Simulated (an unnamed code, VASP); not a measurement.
**HgTe: VASP beside the unnamed code**

File INCAR:

```
SYSTEM = HgTe
ALGO = Normal ; EDIFF = 1E-6
ENCUT = 520 ; GGA = PS
ISIF = 2 ; ISMEAR = 0
LASPH = .TRUE. ; LCHARG = .FALSE.
LREAL = .FALSE. ; LWAVE = .FALSE.
NBANDS = 16 ; NELM = 100
PREC = Accurate ; SIGMA = 0.15
```

File KPOINTS:

```
k-points
0
G
  16 16 16
  0 0 0
```

Contents of POSCAR:

```
HgTe
1.0
    0.0000000000      3.2558862265      3.3372833822
    3.2558862265      0.0000000000      3.3372833822
    3.2558862265      3.2558862265      0.0000000000
Hg Te
1 1
Direct
    0.0000000000      0.0000000000      0.0000000000
    0.7500000000      0.7500000000      0.7500000000
```

Input for the unnamed code:

```yaml
crystal:
  lattice:
    - [0.0, 3.2558862265, 3.3372833822]
    - [3.2558862265, 0.0, 3.3372833822]
    - [3.2558862265, 3.2558862265, 0.0]
  atoms:
    - { symbol: Hg, position: [0.0, 0.0, 0.0] }
    - { symbol: Te, position: [0.75, 0.75, 0.75] }
basis:
  ecutwfc: 420
kpoints:
  mp_grid: { grid: [16, 16, 16] }
hamiltonian:
  xc: pbesol
scf:
  occupations: { method: gaussian, width: 0.15 }
output:
  forces: true
  stress: true
  eigenvalues: true
```

Change from the starting cell: strain +0.000 along x and y, +0.025 along z, atoms carried along.

Alike in both runs: task single point; functional PBEsol; k mesh 16 × 16 × 16; occupations gaussian, width 0.15 eV; no spin polarisation.

|  | VASP | unnamed code |
| --- | --- | --- |
| version | VASP 6.6.1 | unnamed code |
| potentials or method | VASP PAW PBE potentials, release 64 (Hg, Te) | scalar-relativistic, plane waves, PAW |
| plane-wave cutoff (eV) | 520 | 420 |
| valence electrons in the cell | 18 | 36 |

|  | VASP | unnamed code | unnamed code less VASP |
| --- | --- | --- | --- |
| gap on the k mesh at the Fermi level (eV) | none | none | - |
| pressure (GPa) | -0.9 | -1.0 | -0.10 |
| traceless stress, the component that is largest in VASP (GPa) | -0.29 | -0.29 | 0.000 |

VASP's potentials were made for PBE, not for PBEsol. A gap of «none» marks a metal or a gap that the smearing closes. VASP's potentials hold 18 valence electrons a cell and the unnamed code's 36, so a difference there can come from the potentials and not from the codes.

Neither program's run includes spin-orbit coupling.

Cost of the runs:

|  | VASP | unnamed code |
| --- | --- | --- |
| wall time | not given | 30 s |
| run on | 1 core | 2 threads |
| processor | Intel Xeon Platinum 8488C (Sapphire Rapids) | Intel Xeon at 2.7 GHz |
| launch command | `mpirun -np 1 vasp_std > vasp.out` | `dft run input.yaml --threads 2 --pin off --max-ram 5120MiB --backend cpu --events-out ev --progress --plain --runs-dir out` |

Each time is that of a single run on a host shared with other jobs, which can slow it. A time includes anything else that the run computed. The unnamed code was a development build. These times show the scale of the cost.
